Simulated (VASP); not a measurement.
**CoSi2: single point with BLYP+D4**

The system is CoSi2.

```
Co Si
1.0
     0.00000    2.71324    2.71324
     2.71324    0.00000    2.71324
     2.71324    2.71324    0.00000
Co Si
1 2
Direct
  0.00000 0.00000 0.00000
  0.75000 0.75000 0.75000
  0.25000 0.25000 0.25000
```

```
Program             : VASP 6.6.1
Task                : single point
Functional          : BLYP
Dispersion          : D4
Potentials or basis : VASP PAW PBE potentials, release 64 (Co_sv, Si)
Cutoff              : 690 eV
k mesh              : 9 × 9 × 9
Occupations         : tetrahedron
Spin                : collinear spin, ferromagnetic start
Starting moments    : [4.0, 0.0, 0.0] μB
Fixed moment        : 4 μB
```

- Pressure: 24.7 GPa
- Net moment: 4.00 μB per cell
- Site moments: Co +2.10; Si +0.35 μB
- Valence electrons inside the program's atomic spheres: Co 15.18; Si 1.67
- Dispersion energy per atom: -0.857 eV

Wall time 2 min on 1 thread of Intel(R) Xeon(R) Platinum 8259CL CPU @ 2.50GHz (Skylake/Cascade Lake), with other jobs on the host, peak memory 0.28 GiB.

Caveat: the cell stands under pressure; the PAW data sets were made with another functional, which shifts forces and pressure a little; the total moment is fixed, so each spin has its own Fermi level and the state may be an excited one.
